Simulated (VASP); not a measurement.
# HgTe (F-43m) in VASP: notebook

Runs on HgTe. Level: PBEsol. Tasks: single point.

Program: VASP 6.6.1. These are calculated values, not measurements. Logs are shortened: lines on timing, memory, paths and dates and some standing lists are left out, and cuts for length are marked.

## (1) The cell of the first run

It takes space group F-43m (No. 216, cubic). The conventional cell has a = 6.510 Å, b = 6.510 Å, c = 6.510 Å, α = 90.00°, β = 90.00°, γ = 90.00°. Hg (site symmetry -43m) has 4 Te at 2.82 Å within 3.7 Å. Within 3.7 Å of Te (site symmetry -43m) lie 4 Hg at 2.82 Å.

## (2) Single point, PBEsol

The input, INCAR:

```
SYSTEM = HgTe
ALGO = Normal
EDIFF = 1E-6
ENCUT = 500
GGA = PS
GGA_COMPAT = .FALSE.
ISIF = 2
ISMEAR = -1
LASPH = .TRUE.
LCHARG = .FALSE.
LREAL = .FALSE.
LWAVE = .FALSE.
NBANDS = 16
NELM = 120
PREC = Accurate
SIGMA = 0.1
```

The input, KPOINTS:

```
k-points
0
G
  10 10 10
  0 0 0
```

The input, POSCAR:

```
HgTe
1.0
    0.0000000000      3.2549147744      3.2549147744
    3.2549147744      0.0000000000      3.2549147744
    3.2549147744      3.2549147744      0.0000000000
Hg Te
1 1
Direct
    0.0000000000      0.0000000000      0.0000000000
    0.7500000000      0.7500000000      0.7500000000
```

Potentials or basis: VASP PAW PBE potentials, release 64 (Hg, Te).

Launch:

```bash
cat potpaw_PBE.64/Hg/POTCAR potpaw_PBE.64/Te/POTCAR > POTCAR
mpirun -np 1 vasp_std > vasp.out
```

OUTCAR:

```text
SYSTEM = HgTe
   EDIFF = 1E-6
   ENCUT = 500
   GGA = PS
   ISIF = 2
   ISMEAR = -1
   LASPH = .TRUE.
   LREAL = .FALSE.
   NELM = 120
   PREC = Accurate

 ion  position               nearest neighbor table
   1  0.000  0.000  0.000-   2 2.82   2 2.82   2 2.82   2 2.82
   2  0.750  0.750  0.750-   1 2.82   1 2.82   1 2.82   1 2.82

  LATTYP: Found a face centered cubic cell.
 ALAT       =     6.5098295488

  Lattice vectors:

 A1 = (   0.0000000000,   3.2549147744,   3.2549147744)
 A2 = (   3.2549147744,   0.0000000000,   3.2549147744)
 A3 = (   3.2549147744,   3.2549147744,   0.0000000000)

Analysis of symmetry for initial positions (statically):
=====================================================================
 Subroutine PRICEL returns:
 Original cell was already a primitive cell.

 Routine SETGRP: Setting up the symmetry group for a
 face centered cubic supercell.

 Subroutine GETGRP returns: Found 24 space group operations
 (whereof 24 operations were pure point group operations)
 out of a pool of 48 trial point group operations.

The static configuration has the point symmetry T_d .

Analysis of symmetry for dynamics (positions and initial velocities):
=====================================================================
 Subroutine PRICEL returns:
 Original cell was already a primitive cell.

 Routine SETGRP: Setting up the symmetry group for a
 face centered cubic supercell.

 Subroutine GETGRP returns: Found 24 space group operations
 (whereof 24 operations were pure point group operations)
 out of a pool of 48 trial point group operations.

The dynamic configuration has the point symmetry T_d .

 Subroutine INISYM returns: Found 24 space group operations
 (whereof 24 operations are pure point group operations),
 and found     1 'primitive' translations

----------------------------------------------------------------------------------------

                                     Primitive cell

  volume of cell :      68.9682

  direct lattice vectors                    reciprocal lattice vectors
     0.000000000  3.254914774  3.254914774    -0.153613853  0.153613853  0.153613853
     3.254914774  0.000000000  3.254914774     0.153613853 -0.153613853  0.153613853
     3.254914774  3.254914774  0.000000000     0.153613853  0.153613853 -0.153613853

  length of vectors
     4.603144618  4.603144618  4.603144618     0.266066998  0.266066998  0.266066998

  position of ions in fractional coordinates (direct lattice)
     0.000000000  0.000000000  0.000000000
     0.750000000  0.750000000  0.750000000

  ion indices of the primitive-cell ions
   primitive index   ion index
                 1           1
                 2           2

----------------------------------------------------------------------------------------

 KPOINTS: k-points

Automatic generation of k-mesh.
 Grid dimensions read from file:
 generate k-points for:   10   10   10

 Generating k-lattice:

  Cartesian coordinates                     Fractional coordinates (reciprocal lattice)
    -0.015361385  0.015361385  0.015361385     0.100000000  0.000000000  0.000000000
     0.015361385 -0.015361385  0.015361385     0.000000000  0.100000000  0.000000000
     0.015361385  0.015361385 -0.015361385     0.000000000  0.000000000  0.100000000

  Length of vectors
     0.026606700  0.026606700  0.026606700

  Shift w.r.t. Gamma in fractional coordinates (k-lattice)
     0.000000000  0.000000000  0.000000000

 Subroutine IBZKPT returns following result:
 ===========================================

 Found     47 irreducible k-points:

 Following reciprocal coordinates:
            Coordinates               Weight
  0.000000  0.000000  0.000000      1.000000
  0.100000  0.000000  0.000000      8.000000
  0.200000  0.000000  0.000000      8.000000
  0.300000  0.000000  0.000000      8.000000
  0.400000  0.000000  0.000000      8.000000
  0.500000  0.000000  0.000000      4.000000
[... 16 lines left out ...]
  0.300000  0.300000  0.000000      6.000000
  0.400000  0.300000  0.000000     24.000000
 [... further k-points ...]
   k-points           NKPTS =     47   k-points in BZ     NKDIM =     47   number of bands    NBANDS=     16
   number of dos      NEDOS =    301   number of ions     NIONS =      2
   total plane-waves  NPLWV =  46656
   dimension x,y,z NGX =    36 NGY =   36 NGZ =   36
   dimension x,y,z NGXF=    72 NGYF=   72 NGZF=   72
   ions per type =               1   1
   NGX,Y,Z   is equivalent  to a cutoff of  13.00, 13.00, 13.00 a.u.
   NGXF,Y,Z  is equivalent  to a cutoff of  26.00, 26.00, 26.00 a.u.
 SYSTEM =  HgTe
   PREC   = accura    normal or accurate (medium, high low for compatibility)
   ISTART =      0    job   : 0-new  1-cont  2-samecut
   ICHARG =      2    charge: 1-file 2-atom 10-const
   ISPIN  =      1    spin polarized calculation?
   LNONCOLLINEAR =      F non collinear calculations
   LSORBIT =      F    spin-orbit coupling
   LASPH  =      T    aspherical Exc in radial PAW
   ENCUT  =  500.0 eV  36.75 Ry    6.06 a.u.   8.39  8.39  8.39*2*pi/ulx,y,z
   NELM   =    120;   NELMIN=  2; NELMDL= -5     # of ELM steps
   EDIFF  = 0.1E-05   stopping-criterion for ELM
   LREAL  =      F    real-space projection
   EDIFFG = 0.1E-04   stopping-criterion for IOM
   NSW    =      0    number of steps for IOM
   IBRION =     -1    ionic relax: 0-MD 1-quasi-New 2-CG
   NFREE  =      0    steps in history (QN), initial steepest desc. (CG)
   ISIF   =      2    stress and relaxation
   ISYM   =      2    0-nonsym 1-usesym 2-fastsym
   POTIM  = 0.5000    time-step for ionic-motion
   TEBEG  =    0.0;   TEEND  =   0.0 temperature during run
   PSTRESS=    0.0 pullay stress
   NELECT =      18.0000    total number of electrons
   NUPDOWN=      -1.0000    fix difference up-down
   EMIN   =  10.00;   EMAX   =-10.00  energy-range for DOS
   EFERMI =   0.00;   METHOD = LEGACY
   ISMEAR =    -1;   SIGMA  =   0.10  broadening in eV -4-tet -1-fermi 0-gaus
   EFERMI_NEDOS =   21; number of points for ismear=-14 and -15
   IALGO  =     38    algorithm
   IMIX   =      4    mixing-type and parameters
     AMIX     =   0.40;   BMIX     =  1.00
     AMIX_MAG =   1.60;   BMIX_MAG =  1.00
  volume/ion in A,a.u.               =      34.48       232.71
  Fermi-wavevector in a.u.,A,eV,Ry     =   1.046203  1.977037 14.892136  1.094541
  Thomas-Fermi vector in A             =   2.181031
   LORBIT       =      0    0 simple, 1 ext, 2 COOP (PROOUT), +10 PAW based schemes
   GGA     = PS    functional components
   LHFCALC =     F    Hartree Fock is set to
   AEXX    =    0.0000 exact exchange contribution
   IVDW    =     0    specifies the selected vdW correction
   LEPSILON=     F    determine dielectric tensor
   LRPA    =     F    only Hartree local field effects (RPA)
 non-spin polarized calculation
  energy-cutoff  :      500.00
  volume of cell :       68.97
 maximum number of plane-waves:      1807
 NGX is ok and might be reduce to    36

 number of electron      18.0000002 magnetization

 Free energy of the ion-electron system (eV)
  ---------------------------------------------------
  ext. energy  EPLUGINS =         0.00000000
  ---------------------------------------------------
  free energy    TOTEN  =        -4.37757574 eV

  energy without entropy =       -4.37556875  energy(sigma->0) =       -4.37657224

 E-fermi :   2.9290     XC(G=0):  -8.8410

 val. band max:        2.7300035671   @ k =   0.0000   0.0000   0.0000
 cond. band min:       3.2122519899   @ k =   0.1000   0.0000   0.0000
 fundamental gap:      0.4822484228
 Fermi energy:         2.9289701887

 k-point     1 :       0.0000    0.0000    0.0000
  band No.  band energies     occupation
      1      -9.1430      2.00000
      2      -4.4925      2.00000
      3      -4.4925      2.00000
      4      -4.4925      2.00000
      5      -3.9821      2.00000
      6      -3.9821      2.00000
[... 8 lines left out ...]
     15      12.2370      0.00000
     16      12.2370      0.00000

 k-point     2 :       0.1000    0.0000    0.0000
  band No.  band energies     occupation
      1      -9.0947      2.00000
      2      -4.4789      2.00000
      3      -4.4789      2.00000
      4      -4.4756      2.00000
      5      -3.9835      2.00000
      6      -3.9835      2.00000
[... 8 lines left out ...]
     15      11.5548      0.00000
     16      11.5548      0.00000

 k-point     3 :       0.2000    0.0000    0.0000
  band No.  band energies     occupation
      1      -8.9641      2.00000
      2      -4.4451      2.00000
      3      -4.4451      2.00000
      4      -4.4072      2.00000
      5      -3.9847      2.00000
      6      -3.9847      2.00000
[... 8 lines left out ...]
     15      11.1618      0.00000
     16      11.1618      0.00000

 k-point     4 :       0.3000    0.0000    0.0000
  band No.  band energies     occupation
      1      -8.7939      2.00000
      2      -4.4077      2.00000
      3      -4.4077      2.00000
      4      -4.2428      2.00000
      5      -3.9795      2.00000
      6      -3.9795      2.00000
[... 8 lines left out ...]
     15      11.3468      0.00000
     16      11.3468      0.00000
[... 324 lines left out ...]
 k-point    22 :      -0.2000    0.2000    0.0000
  band No.  band energies     occupation
      1      -8.7347      2.00000
      2      -4.3886      2.00000
      3      -4.3714      2.00000
      4      -4.2319      2.00000
      5      -4.0038      2.00000
      6      -3.9481      2.00000
[... 8 lines left out ...]
     15      12.0487      0.00000
     16      12.3237      0.00000

 k-point    23 :       0.3000    0.3000    0.0000
  band No.  band energies     occupation
      1      -8.6737      2.00000
      2      -4.3841      2.00000
      3      -4.2937      2.00000
      4      -4.2937      2.00000
      5      -3.9830      2.00000
      6      -3.9428      2.00000
[... 8 lines left out ...]
     15      12.6631      0.00000
     16      13.5738      0.00000

 k-point    24 :       0.4000    0.3000    0.0000
  band No.  band energies     occupation
      1      -8.5571      2.00000
      2      -4.3444      2.00000
      3      -4.2519      2.00000
      4      -4.2242      2.00000
      5      -3.9371      2.00000
      6      -3.8918      2.00000
[... 8 lines left out ...]
     15      12.9334      0.00000
     16      14.0140      0.00000

 [... further k-points ...]

------------------------ aborting loop because EDIFF is reached ----------------------------------------

  FORCE on cell =-STRESS in cart. coord.  units (eV):
  Direction    XX          YY          ZZ          XY          YZ          ZX
  --------------------------------------------------------------------------------------
  -------------------------------------------------------------------------------------
  Total        0.0480233      0.0480233      0.0480233      0.0000000     -0.0000000      0.0000000
  in kB        1.1156131      1.1156131      1.1156131      0.0000000     -0.0000000      0.0000000
  external PRESSURE =       1.1156131 kB  Pullay stress =       0.0000000 kB

 VOLUME and BASIS-vectors are now :
 -----------------------------------------------------------------------------
  energy-cutoff  :      500.00
  volume of cell :       68.97
      direct lattice vectors                 reciprocal lattice vectors
     0.000000000  3.254914774  3.254914774    -0.153613853  0.153613853  0.153613853
     3.254914774  0.000000000  3.254914774     0.153613853 -0.153613853  0.153613853
     3.254914774  3.254914774  0.000000000     0.153613853  0.153613853 -0.153613853

 POSITION                                       TOTAL-FORCE (eV/Angst)
 -----------------------------------------------------------------------------------
      0.00000      0.00000      0.00000        -0.000000     -0.000000      0.000000
      4.88237      4.88237      4.88237         0.000000      0.000000     -0.000000
 -----------------------------------------------------------------------------------
    total drift:                                0.000000      0.000000      0.000000

  FREE ENERGIE OF THE ION-ELECTRON SYSTEM (eV)
  ---------------------------------------------------
  free  energy   TOTEN  =        -4.3775757377 eV

  energy  without entropy=       -4.3755687453  energy(sigma->0) =       -4.37657224
```

Run time: 45 s. Hardware: 1 thread of Intel Xeon 8481C, shared host; peak memory 0.23 GiB.

What came out:

| Property | Result |
| --- | --- |
| Free energy | -4.3776 eV |
| Pressure | 0.1 GPa |
| Band gap on the k mesh | zero (filled and empty bands touch) |

Caveat: semilocal functionals underestimate gaps, and a narrow one can read as zero; the PAW data sets were made with another functional, which shifts forces and pressure a little; spin-orbit coupling is left out, which moves the levels of the heavy elements.

## (3) Single point, PBEsol

The input, INCAR:

```
PREC = Accurate
ENCUT = 500
EDIFF = 1E-6
ISMEAR = -1
SIGMA = 0.1
LREAL = False
LASPH = True
NELM = 120
ALGO = Normal
ISIF = 2
LWAVE = False
LCHARG = False
GGA = PS
NBANDS = 16
GGA_COMPAT = False
```

The input, KPOINTS:

```
regular mesh
0
Gamma
  10 10 10
```

POSCAR is that of step 2.

Potentials or basis: VASP PAW PBE potentials, release 64 (Hg, Te).

Launch:

```bash
cat potpaw_PBE.64/Hg/POTCAR potpaw_PBE.64/Te/POTCAR > POTCAR
mpirun -np 1 vasp_std > vasp.out
```

It took 39 s on 1 thread of Intel Xeon 8481C, shared host; peak memory 0.23 GiB.

Results (log left out):

```
Free energy            : -4.3776 eV
Pressure               : 0.1 GPa
Band gap on the k mesh : zero (filled and empty bands touch)
```

Levels at points of the mesh, in eV from the Fermi level:
```
           k point  band 5  band 6  band 7  band 8  band 9  band 10  band 11  band 12  band 13  band 14
(0.00, 0.00, 0.00)   -6.91   -6.91   -1.05   -0.20   -0.20    -0.20     4.02     4.02     4.02     6.12
(0.50, 0.00, 0.00)   -6.89   -6.62   -5.60   -1.15   -1.15     0.44     4.80     4.80     6.53     7.52
(0.50, 0.50, 0.00)   -6.85   -6.49   -5.55   -2.40   -2.40     1.65     2.24     7.82     8.53     8.53
```

Caveat: semilocal functionals underestimate gaps, and a narrow one can read as zero; the PAW data sets were made with another functional, which shifts forces and pressure a little; spin-orbit coupling is left out, which moves the levels of the heavy elements.

The gap in the log of VASP goes by the Fermi energy; the results here count the filled bands.